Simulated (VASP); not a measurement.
# Fe (P6_3/mmc) in VASP: a series of runs

Runs on Fe. Level: LDA. Tasks: single point.

All numbers are computed with VASP 6.6.1; they aren't measurements. Logs are shortened: lines on timing, memory, paths and dates and some standing lists are left out, and cuts for length are marked.

## 1. The cell of the first run

Symmetry: P6_3/mmc, No. 194, hexagonal system. Conventional cell: a = 2.308 Å, b = 2.308 Å, c = 3.647 Å, α = 90.00°, β = 90.00°, γ = 120.00°. Fe (site symmetry -6m2) has 12 Fe at 2.26 to 2.31 Å within 3.0 Å.

This isn't the form of Fe at room conditions, which is bcc.

## 2. Single point, LDA (8.41 Å³/atom)

INCAR reads:

```
SYSTEM = Fe
PREC     = Accurate       ! precision mode
ENCUT    = 520            ! plane-wave cutoff, eV
EDIFF    = 1E-6           ! SCF threshold, eV
ISMEAR   = -1             ! smearing method
SIGMA    = 0.1            ! smearing width, eV
LREAL    = .False.        ! projectors in reciprocal space
LASPH    = .True.         ! aspherical terms in the spheres
NELM     = 100            ! most SCF steps
ALGO     = Normal         ! electronic algorithm
ISIF     = 2              ! what is computed and relaxed
LWAVE    = .False.        ! write WAVECAR
LCHARG   = .True.         ! write CHGCAR
GGA      = CA             ! functional
LELF     = .True.         ! ELF
LVHAR    = .True.       
NBANDS   = 15             ! bands
```

KPOINTS reads:

```
regular mesh
0
Gamma
  17 17 9
  0 0 0
```

POSCAR reads:

```
Fe
1.0
    2.3076533463      0.0000000000      0.0000000000
   -1.1538266732      1.9984864210      0.0000000000
    0.0000000000      0.0000000000      3.6469725817
Fe
2
Direct
    0.3333333333      0.6666666667      0.2500000000
    0.6666666667      0.3333333333      0.7500000000
```

Potentials or basis: VASP PAW LDA potentials, release 64 (Fe).

The run is started by

```bash
> cat potpaw_LDA.64/Fe/POTCAR > POTCAR
> mpirun -np 1 vasp_std > vasp.out
```

OUTCAR:

```text
SYSTEM = Fe
   PREC = Accurate
   ENCUT = 520
   EDIFF = 1E-6
   ISMEAR = -1
   LREAL = .False.
   LASPH = .True.
   NELM = 100
   ISIF = 2
   GGA = CA

 ion  position               nearest neighbor table
   1  0.333  0.667  0.250-   2 2.26   2 2.26   2 2.26   2 2.26   2 2.26   2 2.26
   2  0.667  0.333  0.750-   1 2.26   1 2.26   1 2.26   1 2.26   1 2.26   1 2.26

  LATTYP: Found a hexagonal cell.
 ALAT       =     2.3076533463
 C/A-ratio  =     1.5803814674

  Lattice vectors:

 A1 = (   2.3076533463,   0.0000000000,   0.0000000000)
 A2 = (  -1.1538266732,   1.9984864210,   0.0000000000)
 A3 = (   0.0000000000,   0.0000000000,   3.6469725817)

Analysis of symmetry for initial positions (statically):
=====================================================================
 Subroutine PRICEL returns:
 Original cell was already a primitive cell.

 Routine SETGRP: Setting up the symmetry group for a
 hexagonal supercell.

 Subroutine GETGRP returns: Found 24 space group operations
 (whereof 12 operations were pure point group operations)
 out of a pool of 24 trial point group operations.

The static configuration has the point symmetry D_3d.
 The point group associated with its full space group is D_6h.

Analysis of symmetry for dynamics (positions and initial velocities):
=====================================================================
 Subroutine PRICEL returns:
 Original cell was already a primitive cell.

 Routine SETGRP: Setting up the symmetry group for a
 hexagonal supercell.

 Subroutine GETGRP returns: Found 24 space group operations
 (whereof 12 operations were pure point group operations)
 out of a pool of 24 trial point group operations.

The dynamic configuration has the point symmetry D_3d.
 The point group associated with its full space group is D_6h.

 Subroutine INISYM returns: Found 24 space group operations
 (whereof 12 operations are pure point group operations),
 and found     1 'primitive' translations

----------------------------------------------------------------------------------------

                                     Primitive cell

  volume of cell :      16.8192

  direct lattice vectors                    reciprocal lattice vectors
     2.307653346  0.000000000  0.000000000     0.433340650  0.250189341  0.000000000
    -1.153826673  1.998486421  0.000000000     0.000000000  0.500378681  0.000000000
     0.000000000  0.000000000  3.646972582     0.000000000  0.000000000  0.274200032

  length of vectors
     2.307653346  2.307653346  3.646972582     0.500378681  0.500378681  0.274200032

  position of ions in fractional coordinates (direct lattice)
     0.333333333  0.666666667  0.250000000
     0.666666667  0.333333333  0.750000000

  ion indices of the primitive-cell ions
   primitive index   ion index
                 1           1
                 2           2

----------------------------------------------------------------------------------------

 KPOINTS: regular mesh

Automatic generation of k-mesh.
 Grid dimensions read from file:
 generate k-points for:   17   17    9

 Generating k-lattice:

  Cartesian coordinates                     Fractional coordinates (reciprocal lattice)
     0.025490626  0.014717020  0.000000000     0.058823529  0.000000000  0.000000000
     0.000000000  0.029434040  0.000000000     0.000000000  0.058823529  0.000000000
     0.000000000  0.000000000  0.030466670     0.000000000  0.000000000  0.111111111

  Length of vectors
     0.029434040  0.029434040  0.030466670

  Shift w.r.t. Gamma in fractional coordinates (k-lattice)
     0.000000000  0.000000000  0.000000000

 Subroutine IBZKPT returns following result:
 ===========================================

 Found    165 irreducible k-points:

 Following reciprocal coordinates:
            Coordinates               Weight
  0.000000  0.000000  0.000000      1.000000
  0.058824 -0.000000  0.000000      6.000000
  0.117647  0.000000  0.000000      6.000000
  0.176471 -0.000000  0.000000      6.000000
  0.235294  0.000000  0.000000      6.000000
  0.294118 -0.000000  0.000000      6.000000
[... 16 lines left out ...]
  0.411765  0.117647  0.000000     12.000000
  0.176471  0.176471  0.000000      6.000000
 [... further k-points ...]
   k-points           NKPTS =    165   k-points in BZ     NKDIM =    165   number of bands    NBANDS=     15
   number of dos      NEDOS =    301   number of ions     NIONS =      2
   total plane-waves  NPLWV =   9072
   dimension x,y,z NGX =    18 NGY =   18 NGZ =   28
   dimension x,y,z NGXF=    36 NGYF=   36 NGZF=   56
   ions per type =               2
   NGX,Y,Z   is equivalent  to a cutoff of  12.97, 12.97, 12.76 a.u.
   NGXF,Y,Z  is equivalent  to a cutoff of  25.93, 25.93, 25.53 a.u.
 SYSTEM =  Fe
   PREC   = accura    normal or accurate (medium, high low for compatibility)
   ISTART =      0    job   : 0-new  1-cont  2-samecut
   ICHARG =      2    charge: 1-file 2-atom 10-const
   ISPIN  =      1    spin polarized calculation?
   LNONCOLLINEAR =      F non collinear calculations
   LSORBIT =      F    spin-orbit coupling
   LASPH  =      T    aspherical Exc in radial PAW
   ENCUT  =  520.0 eV  38.22 Ry    6.18 a.u.   4.29  4.29  6.78*2*pi/ulx,y,z
   NELM   =    100;   NELMIN=  2; NELMDL= -5     # of ELM steps
   EDIFF  = 0.1E-05   stopping-criterion for ELM
   LREAL  =      F    real-space projection
   EDIFFG = 0.1E-04   stopping-criterion for IOM
   NSW    =      0    number of steps for IOM
   IBRION =     -1    ionic relax: 0-MD 1-quasi-New 2-CG
   NFREE  =      0    steps in history (QN), initial steepest desc. (CG)
   ISIF   =      2    stress and relaxation
   ISYM   =      2    0-nonsym 1-usesym 2-fastsym
   POTIM  = 0.5000    time-step for ionic-motion
   TEBEG  =    0.0;   TEEND  =   0.0 temperature during run
   PSTRESS=    0.0 pullay stress
   NELECT =      16.0000    total number of electrons
   NUPDOWN=      -1.0000    fix difference up-down
   EMIN   =  10.00;   EMAX   =-10.00  energy-range for DOS
   EFERMI =   0.00;   METHOD = LEGACY
   ISMEAR =    -1;   SIGMA  =   0.10  broadening in eV -4-tet -1-fermi 0-gaus
   EFERMI_NEDOS =   21; number of points for ismear=-14 and -15
   IALGO  =     38    algorithm
   IMIX   =      4    mixing-type and parameters
     AMIX     =   0.40;   BMIX     =  1.00
     AMIX_MAG =   1.60;   BMIX_MAG =  1.00
  volume/ion in A,a.u.               =       8.41        56.75
  Fermi-wavevector in a.u.,A,eV,Ry     =   1.610077  3.042605 35.271050  2.592349
  Thomas-Fermi vector in A             =   2.705685
   LORBIT       =      0    0 simple, 1 ext, 2 COOP (PROOUT), +10 PAW based schemes
   GGA     = CA    functional components
   LHFCALC =     F    Hartree Fock is set to
   AEXX    =    0.0000 exact exchange contribution
   IVDW    =     0    specifies the selected vdW correction
   LEPSILON=     F    determine dielectric tensor
   LRPA    =     F    only Hartree local field effects (RPA)
 non-spin polarized calculation
  energy-cutoff  :      520.00
  volume of cell :       16.82
 maximum number of plane-waves:       482
 NGX is ok and might be reduce to    18
   NGX =  9   NGY =  9   NGZ = 13

 number of electron      16.0000007 magnetization

 Free energy of the ion-electron system (eV)
  ---------------------------------------------------
  ext. energy  EPLUGINS =         0.00000000
  ---------------------------------------------------
  free energy    TOTEN  =       -18.48891297 eV

  energy without entropy =      -18.42417938  energy(sigma->0) =      -18.45654618

 E-fermi :   9.2288     XC(G=0): -15.2200

 val. band max:        9.2222938913   @ k =   0.1176   0.0588   0.3333
 cond. band min:       9.2327079596   @ k =   0.4706   0.0588   0.3333
 fundamental gap:      0.0104140683
 Fermi energy:         9.2288055105

 k-point     1 :       0.0000    0.0000    0.0000
  band No.  band energies     occupation
      1      -0.7465      2.00000
      2       2.9864      2.00000
      3       7.0022      2.00000
      4       7.0022      2.00000
      5       7.1865      2.00000
      6       7.6373      2.00000
      7       7.6373      2.00000
      8       8.0989      1.99998
      9       8.0989      1.99998
     10       9.9992      0.00090
     11      10.1714      0.00016
     12      10.1714      0.00016
     13      20.2029      0.00000
     14      32.7225      0.00000
     15      37.0323      0.00000

 k-point     2 :       0.0588   -0.0000    0.0000
  band No.  band energies     occupation
      1      -0.5949      2.00000
      2       3.0896      2.00000
      3       6.7594      2.00000
      4       7.0984      2.00000
      5       7.3902      2.00000
      6       7.5883      2.00000
      7       7.7219      2.00000
      8       7.9799      1.99999
      9       8.0301      1.99999
     10       8.9213      1.91168
     11      10.2062      0.00011
     12      11.4359      0.00000
     13      20.2008      0.00000
     14      32.4077      0.00000
     15      36.0230      0.00000

 k-point     3 :       0.1176    0.0000    0.0000
  band No.  band energies     occupation
      1      -0.1520      2.00000
      2       3.3722      2.00000
      3       6.3926      2.00000
      4       7.3761      2.00000
      5       7.3795      2.00000
      6       7.4233      2.00000
      7       7.7105      2.00000
      8       7.8464      2.00000
      9       7.9678      1.99999
     10       8.2785      1.99985
     11      10.2928      0.00005
     12      12.8912      0.00000
     13      20.1985      0.00000
     14      31.0850      0.00000
     15      34.6381      0.00000

 k-point     4 :       0.1765   -0.0000    0.0000
  band No.  band energies     occupation
      1       0.5423      2.00000
      2       3.7410      2.00000
      3       6.0174      2.00000
      4       6.4582      2.00000
      5       7.2529      2.00000
      6       7.5956      2.00000
      7       7.8224      2.00000
      8       8.0231      1.99999
      9       8.0817      1.99998
     10       8.3523      1.99969
     11      10.3976      0.00002
     12      14.4303      0.00000
     13      20.2031      0.00000
     14      28.7889      0.00000
     15      33.3585      0.00000
[... 307 lines left out ...]
 k-point    22 :       0.3529    0.1176    0.0000
  band No.  band energies     occupation
      1       3.6401      2.00000
      2       3.9892      2.00000
      3       4.0006      2.00000
      4       6.0029      2.00000
      5       6.5508      2.00000
      6       7.2953      2.00000
      7       7.7252      2.00000
      8       9.8435      0.00427
      9      10.2775      0.00006
     10      10.5598      0.00000
     11      11.9400      0.00000
     12      17.7503      0.00000
     13      21.4798      0.00000
     14      22.9642      0.00000
     15      25.0522      0.00000

 k-point    23 :       0.4118    0.1176    0.0000
  band No.  band energies     occupation
      1       3.5957      2.00000
      2       3.8331      2.00000
      3       4.0302      2.00000
      4       6.3257      2.00000
      5       6.5270      2.00000
      6       7.1768      2.00000
      7       7.8685      2.00000
      8      10.2475      0.00008
      9      10.4073      0.00002
     10      10.5700      0.00000
     11      13.0169      0.00000
     12      16.0949      0.00000
     13      22.8474      0.00000
     14      23.5724      0.00000
     15      24.4811      0.00000

 k-point    24 :       0.1765    0.1765    0.0000
  band No.  band energies     occupation
      1       2.6474      2.00000
      2       4.5185      2.00000
      3       4.9007      2.00000
      4       5.0640      2.00000
      5       6.7050      2.00000
      6       7.2404      2.00000
      7       7.7886      2.00000
      8       8.5880      1.99671
      9       9.3663      0.40350
     10      10.0985      0.00033
     11      10.4661      0.00001
     12      18.0972      0.00000
     13      20.4106      0.00000
     14      24.8188      0.00000
     15      25.9290      0.00000

 [... further k-points ...]

------------------------ aborting loop because EDIFF is reached ----------------------------------------

  FORCE on cell =-STRESS in cart. coord.  units (eV):
  Direction    XX          YY          ZZ          XY          YZ          ZX
  --------------------------------------------------------------------------------------
  -------------------------------------------------------------------------------------
  Total        6.1346911      6.1346911      6.3584391     -0.0000000      0.0000000      0.0000000
  in kB      584.3849307    584.3849307    605.6989580     -0.0000000      0.0000000      0.0000000
  external PRESSURE =     591.4896065 kB  Pullay stress =       0.0000000 kB

 VOLUME and BASIS-vectors are now :
 -----------------------------------------------------------------------------
  energy-cutoff  :      520.00
  volume of cell :       16.82
      direct lattice vectors                 reciprocal lattice vectors
     2.307653346  0.000000000  0.000000000     0.433340650  0.250189341  0.000000000
    -1.153826673  1.998486421  0.000000000     0.000000000  0.500378681  0.000000000
     0.000000000  0.000000000  3.646972582     0.000000000  0.000000000  0.274200032

 POSITION                                       TOTAL-FORCE (eV/Angst)
 -----------------------------------------------------------------------------------
     -0.00000      1.33232      0.91174        -0.000000      0.000000      0.000000
      1.15383      0.66616      2.73523         0.000000     -0.000000      0.000000
 -----------------------------------------------------------------------------------
    total drift:                                0.000000     -0.000000     -0.000000

  FREE ENERGIE OF THE ION-ELECTRON SYSTEM (eV)
  ---------------------------------------------------
  free  energy   TOTEN  =       -18.4889129721 eV

  energy  without entropy=      -18.4241793799  energy(sigma->0) =      -18.45654618
```

It took 47 s on 1 thread of Intel Xeon 8259CL, shared host; peak memory 0.14 GiB.

What came out:

```
Free energy            : -18.4889 eV
Pressure               : 59.1 GPa
Band gap on the k mesh : zero (bands 8 and 9 overlap by 2.52 eV)
```

Caveat: the cell stands under pressure; the run has no spin polarisation.

(Part 1 of 3 ends here.)
